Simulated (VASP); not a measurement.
# CrCuO2 (C2/m) in VASP: single point with r2SCAN

Aim: the single point of CrCuO2 with r2SCAN.

Everything below comes from runs of VASP 6.6.1. Logs are shortened: lines on timing, memory, paths and dates and some standing lists are left out, and cuts for length are marked.

**1. The cell of the first run**

The structure is monoclinic, space group C2/m (No. 12). Conventional cell: a = 5.192 Å, b = 3.031 Å, c = 5.970 Å, α = 90.00°, β = 106.57°, γ = 90.00°. Within 2.7 Å of Cr (site symmetry 2/m) lie 6 O at 2.01 Å. Within 2.5 Å of Cu (site symmetry 2/m) lie 2 O at 1.85 Å. O (site symmetry m) has 1 Cu at 1.85 Å and 3 Cr at 2.01 Å within 2.5 Å.

**2. Single point, r2SCAN, collinear spin, antiferromagnetic start (11.25 Å³/atom)**

POSCAR reads:

```
CrCuO2
1.0
   -4.4961454397     -2.5958507800      0.0125385799
    1.5153472062     -2.6246583522      0.0000000000
    1.4865958373      0.8582865068      5.7180683068
Cr Cu O
2 2 4
Direct
    0.5000000000      0.0000000000      1.5000000000
    1.0000000000      0.5000000000      1.5000000000
    0.0000000000      0.0000000000      0.0000000000
    0.5000000000      0.5000000000      0.0000000000
    0.1070546113      0.0000000000      0.3239335137
    0.8929453887      0.0000000000      2.6760664863
    0.6070546116      0.5000000000      0.3239335121
    1.3929453884      0.5000000000      2.6760664879
```

INCAR.step1 reads:

```
SYSTEM = CrCuO2
ALGO = Normal ; EDIFF = 1E-5
ENCUT = 660 ; GGA = PE
GGA_COMPAT = .FALSE. ; ISMEAR = 0
ISPIN = 2 ; KPAR = 4
LASPH = .TRUE. ; LCHARG = .FALSE.
LMAXMIX = 4 ; LREAL = .FALSE.
LWAVE = .TRUE. ; MAGMOM = 2.67 -2.67 -0.05 0.05 0 0 0 0
NBANDS = 49 ; NELM = 200
PREC = Accurate ; SIGMA = 0.05
```

INCAR.step2 reads:

```
SYSTEM = CrCuO2
ALGO = Normal ; EDIFF = 1E-6
ENCUT = 660 ; GGA_COMPAT = .FALSE.
ISIF = 2 ; ISMEAR = 0
ISPIN = 2 ; ISTART = 1
KPAR = 4 ; LASPH = .TRUE.
LCHARG = .FALSE. ; LMAXMIX = 4
LMIXTAU = .TRUE. ; LORBIT = 11
LREAL = .FALSE. ; LWAVE = .FALSE.
MAGMOM = 2.67 -2.67 -0.05 0.05 0 0 0 0 ; METAGGA = R2SCAN
NBANDS = 49 ; NELM = 200
PREC = Accurate ; SIGMA = 0.05
```

KPOINTS reads:

```
k-points
0
G
  6 8 4
  0 0 0
```

Potentials or basis: VASP PAW PBE potentials, release 64 (Cr_pv, Cu, O).

The run is started by

```
$ cat potpaw_PBE.64/Cr_pv/POTCAR potpaw_PBE.64/Cu/POTCAR potpaw_PBE.64/O/POTCAR > POTCAR
$ cp INCAR.step1 INCAR
$ mpirun -np 4 vasp_std > vasp.out
$ cp INCAR.step2 INCAR
$ mpirun -np 4 vasp_std > vasp.out
```

OUTCAR:

```text
SYSTEM = CrCuO2
   EDIFF = 1E-6
   ENCUT = 660
   ISIF = 2
   ISMEAR = 0
   ISPIN = 2
   ISTART = 1
   LASPH = .TRUE.
   LORBIT = 11
   LREAL = .FALSE.
   METAGGA = R2SCAN
   NELM = 200
   PREC = Accurate

 ion  position               nearest neighbor table
   1  0.500  0.000  0.500-   7 2.01   8 2.01   7 2.01   8 2.01   5 2.01   6 2.01   2 3.01   2 3.01
                             2 3.01   2 3.01
   2  0.000  0.500  0.500-   5 2.01   6 2.01   5 2.01   6 2.01   7 2.01   8 2.01   1 3.01   1 3.01
                             1 3.01   1 3.01
   3  0.000  0.000  0.000-   5 1.85   6 1.85
   4  0.500  0.500  0.000-   7 1.85   8 1.85
   5  0.107  0.000  0.324-   3 1.85   2 2.01   2 2.01   1 2.01
   6  0.893  0.000  0.676-   3 1.85   2 2.01   2 2.01   1 2.01
   7  0.607  0.500  0.324-   4 1.85   1 2.01   1 2.01   2 2.01
   8  0.393  0.500  0.676-   4 1.85   1 2.01   1 2.01   2 2.01

  LATTYP: Found a simple monoclinic cell.
 ALAT       =     5.1917167010
 B/A-ratio  =     0.5837557376
 C/A-ratio  =     1.1499413772
 COS(beta)  =    -0.2852110193

  Lattice vectors:

 A1 = (  -4.4961454397,  -2.5958507800,   0.0125385799)
 A2 = (   1.5153472062,  -2.6246583522,   0.0000000000)
 A3 = (   1.4865958373,   0.8582865068,   5.7180683068)

Analysis of symmetry for initial positions (statically):
=====================================================================
 Subroutine PRICEL returns following result:

  LATTYP: Found a base centered monoclinic cell.
 ALAT       =     5.1917167010
 B/A-ratio  =     0.5837557376
 C/A-ratio  =     1.1499413772
 COS(beta)  =    -0.2852110193

  Lattice vectors:
[... 7 lines left out ...]
 Routine SETGRP: Setting up the symmetry group for a
 simple monoclinic supercell.

 Subroutine GETGRP returns: Found  4 space group operations
 (whereof  4 operations were pure point group operations)
 out of a pool of  4 trial point group operations.

The static configuration has the point symmetry C_2h.

Analysis of symmetry for dynamics (positions and initial velocities):
=====================================================================
 Subroutine PRICEL returns following result:

  LATTYP: Found a base centered monoclinic cell.
 ALAT       =     5.1917167010
 B/A-ratio  =     0.5837557376
 C/A-ratio  =     1.1499413772
 COS(beta)  =    -0.2852110193

  Lattice vectors:
[... 7 lines left out ...]
 Routine SETGRP: Setting up the symmetry group for a
 simple monoclinic supercell.

 Subroutine GETGRP returns: Found  4 space group operations
 (whereof  4 operations were pure point group operations)
 out of a pool of  4 trial point group operations.

The dynamic configuration has the point symmetry C_2h.

Analysis of structural, dynamic, and magnetic symmetry:
=====================================================================
 Subroutine PRICEL returns following result:

  LATTYP: Found a base centered monoclinic cell.
 ALAT       =     5.1917167010
 B/A-ratio  =     0.5837557376
 C/A-ratio  =     1.1499413772
 COS(beta)  =    -0.2852110193

  Lattice vectors:
[... 7 lines left out ...]
 Routine SETGRP: Setting up the symmetry group for a
 simple monoclinic supercell.

 Subroutine GETGRP returns: Found  4 space group operations
 (whereof  4 operations were pure point group operations)
 out of a pool of  4 trial point group operations.

The overall configuration has the point symmetry C_2h.

 Subroutine INISYM returns: Found  4 space group operations
 (whereof  4 operations are pure point group operations),
 and found     2 'primitive' translations

----------------------------------------------------------------------------------------

                                     Primitive cell

  volume of cell :      45.0180

  direct lattice vectors                    reciprocal lattice vectors
    -3.005746323  0.014403786  0.006269290    -0.331667389  0.189513712  0.057781454
    -1.490399117 -2.610254566  0.006269290    -0.001710005 -0.381989241  0.057781454
     1.486595837  0.858286507  5.718068307     0.000365515  0.000211030  0.174757532

  length of vectors
     3.005787373  3.005787373  5.970169853     0.386338454  0.386338454  0.174758041

  position of ions in fractional coordinates (direct lattice)
     0.500000000  0.500000000  0.500000000
     0.000000000  0.000000000  0.000000000
     0.107054611  0.107054611  0.323933514
     0.892945389  0.892945389  0.676066486

  ion indices of the primitive-cell ions
   primitive index   ion index
                 1           1
                 2           3
                 3           5
                 4           6

----------------------------------------------------------------------------------------

 KPOINTS: k-points

Automatic generation of k-mesh.
 Grid dimensions read from file:
 generate k-points for:    6    8    4

 Generating k-lattice:

  Cartesian coordinates                     Fractional coordinates (reciprocal lattice)
    -0.027781450 -0.016039627  0.009630242     0.166666667  0.000000000  0.000000000
     0.020622337 -0.035718935 -0.000000000    -0.000000000  0.125000000  0.000000000
     0.000091379  0.000052758  0.043689383    -0.000000000  0.000000000  0.250000000

  Length of vectors
     0.033493584  0.041244673  0.043689510

  Shift w.r.t. Gamma in fractional coordinates (k-lattice)
     0.000000000  0.000000000  0.000000000

 Subroutine IBZKPT returns following result:
 ===========================================

 Found     70 irreducible k-points:

 Following reciprocal coordinates:
            Coordinates               Weight
  0.000000  0.000000  0.000000      1.000000
  0.166667 -0.000000 -0.000000      2.000000
  0.333333 -0.000000 -0.000000      2.000000
  0.500000 -0.000000 -0.000000      1.000000
  0.000000  0.125000  0.000000      2.000000
  0.166667  0.125000 -0.000000      4.000000
[... 16 lines left out ...]
  0.333333 -0.000000  0.250000      2.000000
  0.500000 -0.000000  0.250000      2.000000
 [... further k-points ...]
   k-points           NKPTS =     70   k-points in BZ     NKDIM =     70   number of bands    NBANDS=     49
   number of dos      NEDOS =    301   number of ions     NIONS =      8
   total plane-waves  NPLWV =  67200
   dimension x,y,z NGX =    48 NGY =   28 NGZ =   50
   dimension x,y,z NGXF=    96 NGYF=   56 NGZF=  100
   ions per type =               2   2   4
   NGX,Y,Z   is equivalent  to a cutoff of  15.37, 15.36, 13.92 a.u.
   NGXF,Y,Z  is equivalent  to a cutoff of  30.74, 30.72, 27.85 a.u.
 SYSTEM =  CrCuO2
   PREC   = accura    normal or accurate (medium, high low for compatibility)
   ISTART =      1    job   : 0-new  1-cont  2-samecut
   ICHARG =      0    charge: 1-file 2-atom 10-const
   ISPIN  =      2    spin polarized calculation?
   LNONCOLLINEAR =      F non collinear calculations
   LSORBIT =      F    spin-orbit coupling
   LASPH  =      T    aspherical Exc in radial PAW
   ENCUT  =  660.0 eV  48.51 Ry    6.96 a.u.  10.88  6.35 12.51*2*pi/ulx,y,z
   NELM   =    200;   NELMIN=  2; NELMDL=  0     # of ELM steps
   EDIFF  = 0.1E-05   stopping-criterion for ELM
   LREAL  =      F    real-space projection
   EDIFFG = 0.1E-04   stopping-criterion for IOM
   NSW    =      0    number of steps for IOM
   IBRION =     -1    ionic relax: 0-MD 1-quasi-New 2-CG
   NFREE  =      0    steps in history (QN), initial steepest desc. (CG)
   ISIF   =      2    stress and relaxation
   ISYM   =      2    0-nonsym 1-usesym 2-fastsym
   POTIM  = 0.5000    time-step for ionic-motion
   TEBEG  =    0.0;   TEEND  =   0.0 temperature during run
   PSTRESS=    0.0 pullay stress
   NELECT =      70.0000    total number of electrons
   NUPDOWN=      -1.0000    fix difference up-down
   EMIN   =  10.00;   EMAX   =-10.00  energy-range for DOS
   EFERMI =   0.00;   METHOD = LEGACY
   ISMEAR =     0;   SIGMA  =   0.05  broadening in eV -4-tet -1-fermi 0-gaus
   EFERMI_NEDOS =   21; number of points for ismear=-14 and -15
   IALGO  =     38    algorithm
   IMIX   =      4    mixing-type and parameters
     AMIX     =   0.40;   BMIX     =  1.00
     AMIX_MAG =   1.60;   BMIX_MAG =  1.00
  volume/ion in A,a.u.               =      11.25        75.95
  Fermi-wavevector in a.u.,A,eV,Ry     =   1.505343  2.844686 30.831592  2.266058
  Thomas-Fermi vector in A             =   2.616204
   LORBIT       =     11    0 simple, 1 ext, 2 COOP (PROOUT), +10 PAW based schemes
   METAGGA = R2SCAN    functional components
   LHFCALC =     F    Hartree Fock is set to
   AEXX    =    0.0000 exact exchange contribution
   IVDW    =     0    specifies the selected vdW correction
   LEPSILON=     F    determine dielectric tensor
   LRPA    =     F    only Hartree local field effects (RPA)
 spin polarized calculation
 Gauss-broadening in eV      SIGMA  =   0.05
  energy-cutoff  :      660.00
  volume of cell :       90.04
 maximum number of plane-waves:      3502
 NGX is ok and might be reduce to    48
   NGX = 21   NGY = 13   NGZ = 25

 number of electron      70.0000013 magnetization      -0.0000000

 Free energy of the ion-electron system (eV)
  ---------------------------------------------------
  ext. energy  EPLUGINS =         0.00000000
  ---------------------------------------------------
  free energy    TOTEN  =       -89.74260858 eV

  energy without entropy =      -89.74260858  energy(sigma->0) =      -89.74260858

 E-fermi :   5.4208     XC(G=0): -12.1116

 val. band max:        5.1653060869   @ k =   0.5000   0.5000   0.5000
 cond. band min:       6.6419776217   @ k =   0.0000   0.0000   0.0000
 fundamental gap:      1.4766715348
 Fermi energy:         5.4207504100

 spin component 1

 k-point     1 :       0.0000    0.0000    0.0000
  band No.  band energies     occupation
      1     -40.8752      1.00000
      2     -40.8207      1.00000
      3     -40.7917      1.00000
      4     -37.1932      1.00000
      5     -37.1422      1.00000
      6     -37.0342      1.00000
[... 1189 lines left out ...]
     46      12.1182      0.00000
     47      13.4791      0.00000

 [... further k-points ...]

 spin component 2

 k-point     1 :       0.0000    0.0000    0.0000
  band No.  band energies     occupation
      1     -40.8752      1.00000
      2     -40.8207      1.00000
      3     -40.7917      1.00000
      4     -37.1932      1.00000
      5     -37.1422      1.00000
      6     -37.0342      1.00000
[... 1189 lines left out ...]
     46      12.1182      0.00000
     47      13.4791      0.00000

 [... further k-points ...]

 [bands above 47 left out]

------------------------ aborting loop because EDIFF is reached ----------------------------------------

  FORCE on cell =-STRESS in cart. coord.  units (eV):
  Direction    XX          YY          ZZ          XY          YZ          ZX
  --------------------------------------------------------------------------------------
  -------------------------------------------------------------------------------------
  Total       -3.1140854     -3.1042601     -2.4475660     -0.0085089     -0.0025432     -0.0045607
  in kB      -55.4147193    -55.2398799    -43.5540990     -0.1514154     -0.0452566     -0.0811566
  external PRESSURE =     -51.4028994 kB  Pullay stress =       0.0000000 kB

 VOLUME and BASIS-vectors are now :
 -----------------------------------------------------------------------------
  energy-cutoff  :      660.00
  volume of cell :       90.04
      direct lattice vectors                 reciprocal lattice vectors
    -4.496145440 -2.595850780  0.012538580    -0.166688697 -0.096237764  0.057781454
     1.515347206 -2.624658352  0.000000000     0.164978692 -0.285751477 -0.000000000
     1.486595837  0.858286507  5.718068307     0.000365515  0.000211030  0.174757532

 POSITION                                       TOTAL-FORCE (eV/Angst)
 -----------------------------------------------------------------------------------
     -1.50477     -0.86878      2.86530         0.000000      0.000000      0.000000
      1.50097     -0.88319      2.85903        -0.000000      0.000000      0.000000
      0.00000      0.00000      0.00000        -0.000000      0.000000      0.000000
     -1.49040     -2.61025      0.00627        -0.000000      0.000000      0.000000
      0.00023      0.00013      1.85362         0.001710      0.000987      0.014134
     -3.00977     -1.73769      3.87699        -0.001710     -0.000987     -0.014134
     -1.49017     -2.61012      1.85989         0.001710      0.000987      0.014134
     -0.00403     -1.75210      3.87072        -0.001710     -0.000987     -0.014134
 -----------------------------------------------------------------------------------
    total drift:                                0.000000      0.000000     -0.000000

  FREE ENERGIE OF THE ION-ELECTRON SYSTEM (eV)
  ---------------------------------------------------
  free  energy   TOTEN  =       -89.7426085829 eV

  energy  without entropy=      -89.7426085829  energy(sigma->0) =      -89.74260858

 total charge

# of ion       s       p       d       tot
------------------------------------------
    1        0.406   6.318   4.003  10.728
    2        0.406   6.318   4.003  10.728
    3        0.430   0.314   9.239   9.983
    4        0.430   0.314   9.239   9.983
    5        1.553   3.524   0.000   5.077
    6        1.553   3.524   0.000   5.077
    7        1.553   3.524   0.000   5.077
    8        1.553   3.524   0.000   5.077
--------------------------------------------------
tot          7.886  27.359  26.485  61.731

 magnetization (x)

# of ion       s       p       d       tot
------------------------------------------
    1        0.025   0.024   2.785   2.833
    2       -0.025  -0.024  -2.785  -2.833
    3       -0.007  -0.001   0.015   0.007
    4        0.007   0.001  -0.015  -0.007
    5        0.000   0.003   0.000   0.004
    6        0.000   0.003   0.000   0.004
    7       -0.000  -0.003   0.000  -0.004
    8       -0.000  -0.003   0.000  -0.004
--------------------------------------------------
tot          0.000   0.000  -0.000  -0.000
```

Run time: 7.5 min. Hardware: 4 MPI ranks of Intel Xeon 6975P-C (Granite Rapids), shared host; peak memory 0.78 GiB.

Results:

```
Free energy                                           : -89.7426 eV
Pressure                                              : -5.1 GPa
Largest force                                         : 0.014 eV/Å
Band gap on the k mesh                                : 1.48 eV
Net moment                                            : 0.00 μB per cell
Site moments                                          : Cr +2.83, -2.83; Cu +0.01, -0.01; O +0.00, -0.00 (each value once) μB
Valence electrons inside the program's atomic spheres : Cr 10.73; Cu 9.98; O 5.08
```

Forces in eV/Å, atoms in the order of the input:
```
Cr   0.000  0.000  0.000
Cr   0.000  0.000  0.000
Cu   0.000  0.000  0.000
Cu   0.000  0.000  0.000
O    0.002  0.001  0.014
O   -0.002 -0.001 -0.014
O    0.002  0.001  0.014
O   -0.002 -0.001 -0.014
```

Levels at points of the mesh, in eV from the valence-band top:
Spin up:
```tsv
k point	band 32	band 33	band 34	band 35	band 36	band 37	band 38	band 39
(0.00, 0.00, 0.00)	-1.13	-1.01	-0.88	-0.13	1.48	2.36	2.83	2.84
(0.50, 0.00, 0.00)	-1.29	-0.93	-0.92	-0.50	1.48	2.01	2.53	2.84
(0.00, 0.50, 0.00)	-0.98	-0.52	-0.43	-0.23	1.49	2.40	2.84	2.97
(0.50, 0.50, 0.00)	-0.98	-0.97	-0.16	-0.14	1.48	2.21	2.72	3.22
(0.00, 0.00, 0.50)	-0.81	-0.77	-0.75	-0.12	1.48	2.54	2.75	2.89
(0.50, 0.00, 0.50)	-1.15	-0.98	-0.66	-0.50	1.49	2.37	2.49	3.05
(0.00, 0.50, 0.50)	-0.89	-0.80	-0.37	-0.11	1.49	2.63	2.82	2.85
(0.50, 0.50, 0.50)	-0.93	-0.89	-0.07	0.00	1.49	2.51	2.96	3.44
```
Spin down:
```csv
k point,band 31,band 32,band 33,band 34,band 35,band 36,band 37,band 38,band 39,band 40
"(0.00, 0.00, 0.00)",-1.18,-1.13,-1.01,-0.88,-0.13,1.48,2.36,2.83,2.84,3.10
"(0.50, 0.00, 0.00)",-1.31,-1.29,-0.93,-0.92,-0.50,1.48,2.01,2.53,2.84,3.37
"(0.00, 0.50, 0.00)",-1.18,-0.98,-0.52,-0.43,-0.23,1.49,2.40,2.84,2.97,3.23
"(0.50, 0.50, 0.00)",-1.06,-0.98,-0.97,-0.16,-0.14,1.48,2.21,2.72,3.22,3.42
"(0.00, 0.00, 0.50)",-1.08,-0.81,-0.77,-0.75,-0.12,1.48,2.54,2.75,2.89,3.57
"(0.50, 0.00, 0.50)",-1.23,-1.15,-0.98,-0.66,-0.50,1.49,2.37,2.49,3.05,3.17
"(0.00, 0.50, 0.50)",-1.16,-0.89,-0.80,-0.37,-0.11,1.49,2.63,2.82,2.85,3.10
"(0.50, 0.50, 0.50)",-1.13,-0.93,-0.89,-0.07,0.00,1.49,2.51,2.96,3.44,3.47
```

Caveat: the cell stands under tension; the PAW data sets were made with another functional, which shifts forces and pressure a little.
